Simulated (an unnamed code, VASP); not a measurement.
## Tl2I in VASP and in the unnamed code

The input INCAR:

```
SYSTEM = Tl2I
ALGO = Normal
EDIFF = 1E-6
ENCUT = 520
GGA = PE
ISIF = 2
ISMEAR = 0
LASPH = .TRUE.
LCHARG = .FALSE.
LREAL = .FALSE.
LWAVE = .FALSE.
NBANDS = 42
NELM = 80
PREC = Accurate
SIGMA = 0.1
```

File KPOINTS:

```
k-points
0
G
  4 4 4
  0 0 0
```

POSCAR

```
Tl2I
1.0
    6.9265997133      0.0000000000      0.0000000000
    0.0000000000      6.9265997133      0.0000000000
    0.0000000000      0.0000000000      4.4614298110
Tl I
4 2
Direct
    0.3060000000      0.3060000000      0.0000000000
    0.1940000000      0.8060000000      0.5000000000
    0.6940000000      0.6940000000      0.0000000000
    0.8060000000      0.1940000000      0.5000000000
    0.0000000000      0.0000000000      0.0000000000
    0.5000000000      0.5000000000      0.5000000000
```

Input for the unnamed code:

```yaml
crystal:
  lattice:
    - [6.9265997133, 0.0, 0.0]
    - [0.0, 6.9265997133, 0.0]
    - [0.0, 0.0, 4.461429811]
  atoms:
    - { symbol: Tl, position: [0.306, 0.306, 0.0] }
    - { symbol: Tl, position: [0.194, 0.806, 0.5] }
    - { symbol: Tl, position: [0.694, 0.694, 0.0] }
    - { symbol: Tl, position: [0.806, 0.194, 0.5] }
    - { symbol: I, position: [0.0, 0.0, 0.0] }
    - { symbol: I, position: [0.5, 0.5, 0.5] }
basis:
  ecutwfc: 420
kpoints:
  mp_grid: { grid: [4, 4, 4] }
hamiltonian:
  xc: pbe
scf:
  occupations: { method: gaussian, width: 0.1 }
  lower_state_search: "off"
output:
  forces: true
  stress: true
  eigenvalues: true
```

Alike in both runs: task single point; functional PBE; k mesh 4 × 4 × 4; occupations gaussian, width 0.1 eV; no spin polarisation.

|  | VASP | unnamed code |
| --- | --- | --- |
| version | VASP 6.6.1 | unnamed code |
| potentials or method | VASP PAW PBE potentials, release 64 (Tl_d, I) | scalar-relativistic, plane waves, PAW |
| plane-wave cutoff (eV) | 520 | 420 |
| valence electrons in the cell | 66 | 86 |

VASP gave:

```
gap on the k mesh at the Fermi level (eV)                     : none
pressure (GPa)                                                : 12.6
traceless stress, the component that is largest in VASP (GPa) : 1.86
rms of the force components (eV/Å)                            : 0.389
```

**Question.** Estimate the unnamed code's values.

**Answer.** gap on the k mesh at the Fermi level (eV): none; pressure (GPa): 12.7; traceless stress, the component that is largest in VASP (GPa): 1.85; rms of the force components (eV/Å): 0.388.

Atom by atom the forces differ by 0.000 eV/Å (rms over components). A gap of «none» marks a metal or a gap that the smearing closes. VASP's potentials hold 66 valence electrons a cell and the unnamed code's 86, so a difference there can come from the potentials and not from the codes.

Spin-orbit coupling is off throughout.

Run times:

|  | VASP | unnamed code |
| --- | --- | --- |
| wall time | not given | 5.6 s |
| run on | 1 core | 1 thread |
| processor | AMD EPYC 7R13 (Zen 3) | Intel Xeon 6975P-C (Granite Rapids) |
| launch command | `mpirun -np 1 vasp_std > vasp.out` | `dft run input.yaml --threads 1 --pin off --max-ram 2560MiB --backend cpu --events-out ev --progress --plain --runs-dir out` |

Each time is that of a single run on a shared host, so it is rough. A run may also have computed things that aren't shown. The unnamed code was a development build.
